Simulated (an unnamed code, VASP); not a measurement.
**CdF3 in VASP and in the unnamed code**

```xyz
8
Lattice="3.7371 0.0000 0.0000 0.0000 5.4877 0.0000 0.0000 0.0000 6.2226" Properties=species:S:1:pos:R:3 pbc="T T T"
Cd    0.0000    2.7439    0.9399
Cd    1.8685    0.0000    5.2828
F     0.0000    4.1465    5.3131
F     0.0000    1.3412    5.3131
F     1.8685    1.4026    0.9095
F     1.8685    4.0851    0.9095
F     0.0000    2.7439    3.0076
F     1.8685    0.0000    3.2150
```

Alike in both runs: functional PBE; k mesh 6 × 4 × 4; occupations gaussian, width 0.1 eV; no spin polarisation.

The unnamed code relaxed the structure, and its values are those at the end. VASP's run is a single point on that final structure, the one shown.

|  | VASP | unnamed code |
| --- | --- | --- |
| version | VASP 6.6.1 | unnamed code |
| potentials or method | VASP PAW PBE potentials, release 64 (Cd_sv_GW, F) | scalar-relativistic, plane waves, PAW |
| plane-wave cutoff (eV) | 700 | 420 |
| valence electrons in the cell | 82 | 82 |

```csv
,VASP,unnamed code,unnamed code less VASP
gap on the k mesh at the Fermi level (eV),none,none,-
pressure (GPa),-0.3,0.0,+0.29
rms of the force components (eV/Å),0.021,0.004,-0.0173
```

A gap of «none» marks a metal or a gap that the smearing closes.

How long it took:

|  | VASP | unnamed code |
| --- | --- | --- |
| wall time | not given | 26 s |
| run on | 1 core | 1 thread |
| processor | Intel Xeon Platinum 8259CL (Skylake/Cascade Lake) | Intel Xeon Platinum 8175M (Skylake/Cascade Lake) |
| launch command | `mpirun -np 1 vasp_std > vasp.out` | `dft run input.yaml --threads 1 --pin off --max-ram 2560MiB --backend cpu --events-out ev --progress --plain --runs-dir out` |

Each run was timed once on a host shared with other jobs, which can slow it. The unnamed code's time covers its whole relaxation, of 2 steps. The unnamed code was a development build. These times show the scale of the cost.
